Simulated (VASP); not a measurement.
# ScBr (P1) in VASP: notebook, part 2 of 2

VASP 6.6.1.

## (3) Single point, r2SCAN+D4

Contents of POSCAR:

```
ScBr
1.0
   -0.0034318700      3.2550242300      3.2590550900
    3.2272672300      0.0108593800      3.2447638400
    3.2292856800      3.2427524400      0.0088399200
Sc Br
1 1
Direct
    0.9936750000      0.0062070000      0.9432300000
    0.5057330000      0.4926830000      0.4682610000
```

Contents of INCAR.step1:

```
SYSTEM = ScBr
PREC = Accurate ; ENCUT = 520
ISMEAR = -1 ; SIGMA = 0.1
LREAL = .FALSE. ; LASPH = .TRUE.
NELM = 100 ; NBANDS = 16
GGA = PE ; ALGO = Normal
EDIFF = 1E-4 ; LWAVE = .TRUE.
LCHARG = .FALSE.
```

Contents of INCAR.step2:

```
SYSTEM = ScBr
PREC = Accurate ; ENCUT = 520
EDIFF = 1E-7 ; ISMEAR = -1
SIGMA = 0.1 ; LREAL = .FALSE.
LASPH = .TRUE. ; NELM = 100
ALGO = Normal ; ISIF = 2
LWAVE = .FALSE. ; LCHARG = .FALSE.
METAGGA = R2SCAN ; LMIXTAU = .TRUE.
IVDW = 13 ; VDW_S6 = 1.0
VDW_S8 = 0.6018749 ; VDW_A1 = 0.51559235
VDW_A2 = 5.77342911 ; NBANDS = 16
ISTART = 1
```

Contents of KPOINTS:

```
Automatic mesh
0
Gamma
  5 5 5
  0 0.5 0
```

Potentials or basis: VASP PAW PBE potentials, release 64 (Sc_sv, Br).

The run is started by

```bash
> cat potpaw_PBE.64/Sc_sv/POTCAR potpaw_PBE.64/Br/POTCAR > POTCAR
> cp INCAR.step1 INCAR
> mpirun -np 1 vasp_std > vasp.out
> cp INCAR.step2 INCAR
> mpirun -np 1 vasp_std > vasp.out
```

OUTCAR:

```text
SYSTEM = ScBr
   PREC = Accurate
   ENCUT = 520
   EDIFF = 1E-7
   ISMEAR = -1
   LREAL = .FALSE.
   LASPH = .TRUE.
   NELM = 100
   ISIF = 2
   METAGGA = R2SCAN
   IVDW = 13
   ISTART = 1

 ion  position               nearest neighbor table
   1  0.994  0.006  0.943-
   2  0.506  0.493  0.468-

  Warning from LATTYP: Got some problem with cell dimensions!
  Tried to take original basis but could not verify dimensions!
  LATTYP: Found a triclinic cell.
 ALAT       =     4.5764466650
 B/A-ratio  =     2.4458727184
 C/A-ratio  =     1.0064908777
 COS(alpha) =     0.0001514516
 COS(beta)  =     0.5028098938
 COS(gamma) =     0.8149527497

  Lattice vectors:

 A1 = (  -3.2272672300,  -0.0108593800,  -3.2447638400)
 A2 = (  -6.4559478800,   6.4651985300,  -6.4663965100)
 A3 = (   0.0034318700,  -3.2550242300,  -3.2590550900)

Analysis of symmetry for initial positions (statically):
=====================================================================
 Subroutine PRICEL returns:
 Original cell was already a primitive cell.

 Routine SETGRP: Setting up the symmetry group for a
 triclinic supercell.
[... 166 lines left out ...]

 E-fermi :   3.6772     XC(G=0):  -8.5892

 val. band max:        3.6512979170   @ k =   0.0000  -0.1000   0.2000
 cond. band min:       3.7138283081   @ k =   0.2000   0.3000   0.4000
 fundamental gap:      0.0625303911
 Fermi energy:         3.6772456503

 k-point     1 :      -0.0000    0.1000    0.0000
  band No.  band energies     occupation
      1     -49.7114      2.00000
      2     -27.3944      2.00000
      3     -27.3928      2.00000
      4     -27.3908      2.00000
      5     -14.5657      2.00000
      6      -2.0014      2.00000
[... 433 lines left out ...]
      3     -27.3964      2.00000
      4     -27.3944      2.00000
      5     -14.4234      2.00000
      6      -3.1275      2.00000
[... 8 lines left out ...]
     15       6.3450      0.00000
     16       7.9485      0.00000

 [... further k-points ...]

------------------------ aborting loop because EDIFF is reached ----------------------------------------

  DFT-D4 for vdW energy calculation

  Edisp (eV):   -0.14970

  FORCE on cell =-STRESS in cart. coord.  units (eV):
  Direction    XX          YY          ZZ          XY          YZ          ZX
  --------------------------------------------------------------------------------------
  -------------------------------------------------------------------------------------
  Total      -3.55101    -3.48063    -3.50985    -0.02114     0.01272     0.01271
  in kB     -83.61422   -81.95721   -82.64515    -0.49772     0.29952     0.29932
  external pressure =      -82.74 kB  Pullay stress =        0.00 kB

 VOLUME and BASIS-vectors are now :
 -----------------------------------------------------------------------------
  energy-cutoff  :      520.00
  volume of cell :       68.04
      direct lattice vectors                 reciprocal lattice vectors
    -0.003431870  3.255024230  3.259055090    -0.154636194  0.153576136  0.153288376
     3.227267230  0.010859380  3.244763840     0.154895808 -0.154674118  0.154645923
     3.229285680  3.242752440  0.008839920     0.154702678  0.154740650 -0.154386358

 POSITION                                       TOTAL-FORCE (eV/Angst)
 -----------------------------------------------------------------------------------
      3.06258      6.29316      3.26692        -0.027615     -0.072869     -0.001163
      3.10043      3.16998      3.25099         0.027615      0.072869      0.001163
 -----------------------------------------------------------------------------------
    total drift:                                0.000587     -0.000516      0.000193

  FREE ENERGIE OF THE ION-ELECTRON SYSTEM (eV)
  ---------------------------------------------------
  free  energy   TOTEN  =       -25.1509214832 eV

  energy  without entropy=      -25.0190615247  energy(sigma->0) =      -25.08499150
```

OUTCAR.step1:

```text
SYSTEM = ScBr
   PREC = Accurate
   ENCUT = 520
   ISMEAR = -1
   LREAL = .FALSE.
   LASPH = .TRUE.
[... 684 lines left out ...]
      3.06258      6.29316      3.26692        -0.026700     -0.071776     -0.000762
      3.10043      3.16998      3.25099         0.026700      0.071776      0.000762
 -----------------------------------------------------------------------------------
    total drift:                               -0.000123     -0.001232      0.000125

  FREE ENERGIE OF THE ION-ELECTRON SYSTEM (eV)
  ---------------------------------------------------
  free  energy   TOTEN  =        -8.2529059652 eV

  energy  without entropy=       -8.1123896866  energy(sigma->0) =       -8.18264783
```

OSZICAR.step1:

```text
N       E                     dE             d eps       ncg     rms          rms(c)
DAV:   1     0.139107478357E+03    0.13911E+03   -0.80631E+03  2016   0.103E+03
DAV:   2     0.379840397433E+01   -0.13531E+03   -0.13064E+03  2032   0.296E+02
DAV:   3    -0.892221772583E+01   -0.12721E+02   -0.12435E+02  3024   0.819E+01
DAV:   4    -0.931267962904E+01   -0.39046E+00   -0.38907E+00  2216   0.140E+01
DAV:   5    -0.932628814281E+01   -0.13609E-01   -0.13601E-01  3056   0.278E+00    0.151E+01
DAV:   6    -0.829039092390E+01    0.10359E+01   -0.65291E+00  2712   0.166E+01    0.211E+00
DAV:   7    -0.825958429457E+01    0.30807E-01   -0.35754E-01  2984   0.530E+00    0.163E+00
DAV:   8    -0.825284236572E+01    0.67419E-02   -0.41327E-02  3288   0.102E+00    0.319E-01
DAV:   9    -0.825276895194E+01    0.73414E-04   -0.49760E-03  2472   0.758E-01    0.864E-02
DAV:  10    -0.825292259475E+01   -0.15364E-03   -0.38173E-04  2312   0.172E-01    0.499E-02
DAV:  11    -0.825290596525E+01    0.16629E-04   -0.21538E-04  1440   0.173E-01
   1 F= -.82529060E+01 E0= -.81826478E+01  d E =-.140516E+00
```

It took 2.9 min on 1 thread of Intel Xeon Platinum 8488C (Sapphire Rapids), shared host; peak memory 0.25 GiB.

What came out:

* Free energy: -25.1509 eV
* Pressure: -8.3 GPa
* Largest force: 0.078 eV/Å
* Band gap on the k mesh: zero (bands 9 and 10 overlap by 0.81 eV)
* Dispersion energy per atom: -0.075 eV

Forces in eV/Å, atoms in the order of the input:
```
Sc  -0.028 -0.073 -0.001
Br   0.028  0.073  0.001
```

Caveat: the cell stands under tension; the PAW data sets were made with another functional, which shifts forces and pressure a little.
